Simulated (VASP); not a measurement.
Runs of VASP 6.6.1 on ScAl3N3. The structure is that of space group Pm-3m (No. 221), or close to it. The cells are those of the table. 

```csv
cell,gap on the mesh (eV),pressure (GPa)
"a = 4.743 Å, 7 atoms",none,(a)
"a = 4.747 Å, 7 atoms",none,0.5
"a = 4.285 Å, 7 atoms",none,0.3
"a = 4.292 Å, 7 atoms",none,-0.4
```

Alike in all rows: task single point; level PBE; potentials or basis VASP PAW PBE potentials, release 64 (Sc_sv, Al, N); no spin polarisation; k mesh 4 × 4 × 4; cutoff (eV) 600; smearing gaussian 0.2 eV.

Fill in the values left out.

(a) 0.6.

Caveats: some runs use coarse meshes.

A gap of «none» marks levels without a gap at the run's occupations.

Run times: 4 timed runs behind this (PBE single point) needed 26 to 43 s of wall time each, on one MPI rank of Intel Xeon Platinum 8259CL (Skylake/Cascade Lake). Shared hosts.
